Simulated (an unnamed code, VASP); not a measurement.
ZnF2 in VASP and in the unnamed code

```xyz
6
Lattice="4.8508 -0.2925 -0.4674 -0.2925 4.7759 0.4666 -0.3100 0.3095 3.0011" Properties=species:S:1:pos:R:3 pbc="T T T"
Zn   -0.0045    0.0000   -0.0042
Zn    2.1151    2.3965    1.4965
F     1.3858    1.3441   -0.0173
F     0.5787    3.9451    1.7932
F     3.1726    3.1241    0.0080
F     3.6830    0.8629    1.2235
```

Alike in both runs: task single point; functional PBEsol; k mesh 6 × 6 × 8; occupations gaussian, width 0.05 eV; no spin polarisation.

|  | VASP | unnamed code |
| --- | --- | --- |
| version | VASP 6.6.1 | unnamed code |
| potentials or method | VASP PAW PBE potentials, release 64 (Zn, F), cutoff 520 eV | scalar-relativistic, plane waves, PAW |
| valence electrons in the cell | 52 | 52 |

|  | VASP | unnamed code | unnamed code less VASP |
| --- | --- | --- | --- |
| gap on the k mesh at the Fermi level (eV) | 2.87 | 2.94 | +0.065 |
| pressure (GPa) | 11.9 | 10.9 | -0.97 |
| traceless stress, the component that is largest in VASP (GPa) | -9.94 | -9.49 | +0.447 |
| rms of the force components (eV/Å) | 0.703 | 0.647 | -0.0555 |

VASP's potentials were made for PBE, not for PBEsol. Atom by atom the forces differ by 0.061 eV/Å (rms over components).

Time and hardware:

|  | VASP | unnamed code |
| --- | --- | --- |
| wall time | not given | 31 s |
| run on | 1 core | 1 thread |
| processor | Intel Xeon 6975P-C (Granite Rapids) | Arm Neoverse V2 |
| launch command | `mpirun -np 1 vasp_std > vasp.out` | `dft run input.yaml --threads 1 --pin off --max-ram 2560MiB --backend cpu --events-out ev --progress --plain --runs-dir out` |

Each run was timed once on a host shared with other jobs, which can slow it. A run may also have computed things that aren't shown. The unnamed code was a development build.
